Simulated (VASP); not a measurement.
Input of a VASP 6.6.1 run:

File INCAR:

```
  ALGO = Normal
  EDIFF = 1E-6
  ENCUT = 500
  GGA = PE
  GGA_COMPAT = False
  ISIF = 2
  ISMEAR = 0
  LASPH = True
  LCHARG = False
  LREAL = False
  LWAVE = False
  NBANDS = 59
  NELM = 120
  PREC = Accurate
  SIGMA = 0.2
```

File KPOINTS:

```
k-points
0
Gamma
  3 3 3
```

POSCAR

```
Ga6GeTe
1.0
    5.6140797611      0.0000000000      0.0000000000
    0.0000000000      5.6140797611      0.0000000000
    0.0000000000      0.0000000000      5.6140797611
Ga Ge Te
6 1 1
Direct
    0.2485219419      0.0000000000      0.5000000000
    0.7514780581      0.0000000000      0.5000000000
    0.5000000000      0.2485219419      0.0000000000
    0.5000000000      0.7514780581      0.0000000000
    0.0000000000      0.5000000000      0.2485219419
    0.0000000000      0.5000000000      0.7514780581
    0.5000000000      0.5000000000      0.5000000000
    0.0000000000      0.0000000000      0.0000000000
```

Potentials or basis: VASP PAW PBE potentials, release 64 (Ga_d, Ge_d, Te).

The run is started by

```bash
$ cat potpaw_PBE.64/Ga_d/POTCAR potpaw_PBE.64/Ge_d/POTCAR potpaw_PBE.64/Te/POTCAR > POTCAR
$ mpirun -np 1 vasp_std > vasp.out
```

Task: Predict the band gap on the k mesh.

Result: Zero (bands 49 and 50 overlap by 0.88 eV).

Task: Predict the pressure.

Result: -0.2 GPa.

Task: Predict the largest force.

Result: 0.039 eV/Å.

Forces in eV/Å, atoms in the order of the input:
```
Ga   0.039  0.000  0.000
Ga  -0.039  0.000  0.000
Ga   0.000  0.039  0.000
Ga   0.000 -0.039  0.000
Ga   0.000  0.000  0.039
Ga   0.000  0.000 -0.039
Ge   0.000  0.000  0.000
Te   0.000  0.000  0.000
```

Caveat: the k points lie up to 0.37 Å⁻¹ apart, too coarse for converged energies and pressures of a metal; spin-orbit coupling is left out, which moves the levels of the heavy elements.

Time and hardware: the PBE single point behind this (8 atoms in its input) took 40 s of wall time on one MPI rank of Intel Xeon (Emerald Rapids). The host was shared with other jobs, which can slow a run.
